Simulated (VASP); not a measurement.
Input of a VASP 6.6.1 run:

Contents of INCAR:

```
PREC = Accurate
ENCUT = 500
EDIFF = 1E-6
ISMEAR = 0
SIGMA = 0.2
LREAL = F
LASPH = T
NELM = 120
ALGO = Normal
ISIF = 2
LWAVE = F
LCHARG = F
GGA = PE
NBANDS = 40
GGA_COMPAT = F
```

File KPOINTS:

```
Automatic mesh
0
Gamma
  6 6 2
```

File POSCAR:

```
Zr2Cl
1.0
    3.3044488125      0.0000000000      0.0000000000
   -1.6522244062      2.8617366171      0.0000000000
    0.0000000000      0.0000000000     13.1049384689
Zr Cl
4 2
Direct
    0.3333333333      0.6666666667      0.4057693681
    0.3333333333      0.6666666667      0.0942306319
    0.6666666667      0.3333333333      0.9057693681
    0.6666666667      0.3333333333      0.5942306319
    0.0000000000      0.0000000000      0.2500000000
    0.0000000000      0.0000000000      0.7500000000
```

Potentials or basis: VASP PAW PBE potentials, release 64 (Zr_sv, Cl).

The run is started by

```sh
$ cat potpaw_PBE.64/Zr_sv/POTCAR potpaw_PBE.64/Cl/POTCAR > POTCAR
$ mpirun -np 1 vasp_std > vasp.out
```

Question: Estimate the pressure.

Answer: 0.0 GPa.

Question: Predict the band gap on the k mesh.

Answer: Zero (bands 31 and 32 overlap by 0.93 eV).

Forces on the atoms (eV/Å):
```
Zr   0.000  0.000  0.044
Zr   0.000  0.000 -0.044
Zr   0.000  0.000  0.044
Zr   0.000  0.000 -0.044
Cl   0.000  0.000  0.000
Cl   0.000  0.000  0.000
```

Caveat: the k points lie up to 0.37 Å⁻¹ apart, too coarse for converged energies and pressures of a metal.

The PBE single point behind this (6 atoms in its input) took 51 s (wall time) on one MPI rank of Intel Xeon 8481C. The host was shared, so the time is rough.
